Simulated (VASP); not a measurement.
Crystal: KCl.

```
CELL_PARAMETERS angstrom
0.00000 3.13410 3.13410
3.13410 0.00000 3.13410
3.13410 3.13410 0.00000
ATOMIC_POSITIONS crystal
K 0.00000 0.00000 0.00000
Cl 0.50000 0.50000 0.50000
```

| Item | Value |
| --- | --- |
| Program | VASP 6.6.1 |
| Task | relaxation of cell and atoms |
| Functional | LDA |
| Potentials or basis | VASP PAW LDA potentials, release 64 (K_sv, Cl) |
| Cutoff | 500 eV |
| k mesh | 6 × 6 × 6 |
| Occupations | gaussian, width 0.02 eV |
| Spin | no spin polarisation |

At the start: pressure -1.8 GPa; volume 30.78 Å³/atom.

Question: Where does the relaxation end?

Answer: Over 4 steps the energy falls by 15.8 meV/atom and the volume is 28.15 Å³/atom (-8.6 %); space group Fm-3m (No. 225, to 0.1 Å) before and after.

Step by step:
```
step  energy change (eV)  largest force (eV/Å)  pressure (GPa)  volume (Å³)
   1              0.0000                0.0000           -1.76        61.57
   2             -0.0249                0.0000           -0.89        58.61
   3             -0.0315                0.0000           -0.08        56.49
   4             -0.0316                0.0000            0.00        56.30
```

Final structure:
```
K Cl
1.0
     0.00000    3.04194    3.04194
     3.04194    0.00000    3.04194
     3.04194    3.04194    0.00000
K Cl
1 1
Direct
  0.00000 0.00000 0.00000
  0.50000 0.50000 0.50000
```

Cost: the LDA cell relaxation behind this (2 atoms in its input) took 24 s (wall time) on one MPI rank of AMD EPYC 7R13. Launch command: `mpirun -np 1 vasp_std > vasp.out`. The host was shared with other jobs.
